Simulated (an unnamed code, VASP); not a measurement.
**Zn: VASP beside the unnamed code**

The input INCAR:

```
SYSTEM = Zn
PREC     = Accurate       ! precision mode
ENCUT    = 600            ! plane-wave cutoff, eV
EDIFF    = 1E-7           ! SCF threshold, eV
ISMEAR   = -1             ! smearing method
SIGMA    = 0.1            ! smearing width, eV
LREAL    = .False.        ! projectors in reciprocal space
LASPH    = .True.         ! aspherical terms in the spheres
NELM     = 60             ! most SCF steps
ALGO     = Normal         ! electronic algorithm
ISIF     = 3              ! what is computed and relaxed
LWAVE    = .False.        ! write WAVECAR
LCHARG   = .False.        ! write CHGCAR
GGA      = B5             ! functional
ALDAX    = 1.0          
AGGAX    = 1.0          
AGGAC    = 1.0          
ALDAC    = 0.0          
IBRION   = 2              ! ionic algorithm
NSW      = 80             ! ionic steps
EDIFFG   = -0.01          ! ionic threshold
```

KPOINTS

```
Automatic mesh
0
Gamma
  10 10 10
  0 0 0
```

File POSCAR:

```
Zn
1.0
    0.0000000000      2.7383746181      2.7383746181
    2.7383746181      0.0000000000      2.7383746181
    2.7383746181      2.7383746181      0.0000000000
Zn
2
Direct
    0.1250000000      0.1250000000      0.1250000000
    0.8750000000      0.8750000000      0.8750000000
```

Input for the unnamed code:

```yaml
crystal:
  lattice:
    - [0.0, 2.7383746181, 2.7383746181]
    - [2.7383746181, 0.0, 2.7383746181]
    - [2.7383746181, 2.7383746181, 0.0]
  atoms:
    - { symbol: Zn, position: [0.125, 0.125, 0.125] }
    - { symbol: Zn, position: [0.875, 0.875, 0.875] }
hamiltonian:
  xc: blyp
  pseudopotentials:
    kind: paw
    paw:
      Zn: "pseudopotentials/Zn.paw"
basis:
  ecutwfc: 420
  fft_grid_basis: typed
kpoints:
  mp_grid: { grid: [10, 10, 10], shift: [0, 0, 0] }
magnetization:
  spin_polarized: false
scf:
  occupations: { method: fermi_dirac, width: 0.1 }
relax:
  max_steps: 60
  f_tol: 0.01
  cell: {}
output:
  write_density: true
  write_potential: true
  elf: true
  volumetric_format: npy
```

Alike in both runs: task relaxation of cell and atoms; functional BLYP; k mesh 10 × 10 × 10; occupations fermi-dirac, width 0.1 eV; no spin polarisation.

```csv
,VASP,unnamed code
version,VASP 6.6.1,unnamed code
potentials or method,"VASP PAW PBE potentials, release 64 (Zn), cutoff 600 eV","plane waves (420 eV) with PAW, scalar-relativistic"
valence electrons in the cell,24,24
```

|  | VASP | unnamed code | unnamed code less VASP |
| --- | --- | --- | --- |
| relaxed volume (Å³/atom) | 27.96 | 27.77 | -0.190 |
| relaxed cell length with the largest relative difference (Å) | 4.292 | 4.283 | -0.0097 |

VASP's potentials were made for PBE, not for BLYP.

Noted on VASP's run: the volume moved by over 15 %.

Run times:

- unnamed code: 5.3 s of wall time on 2 threads of an Intel Xeon 6975P-C (Granite Rapids), started by `dft run input.yaml --threads 2 --pin off --max-ram 5120MiB --backend cpu --events-out ev --progress --plain --runs-dir out`.

Each run was timed once on a shared host, so it is rough. The unnamed code's time covers its whole relaxation, of 9 steps. The unnamed code was a development build. These times show the scale of the cost.
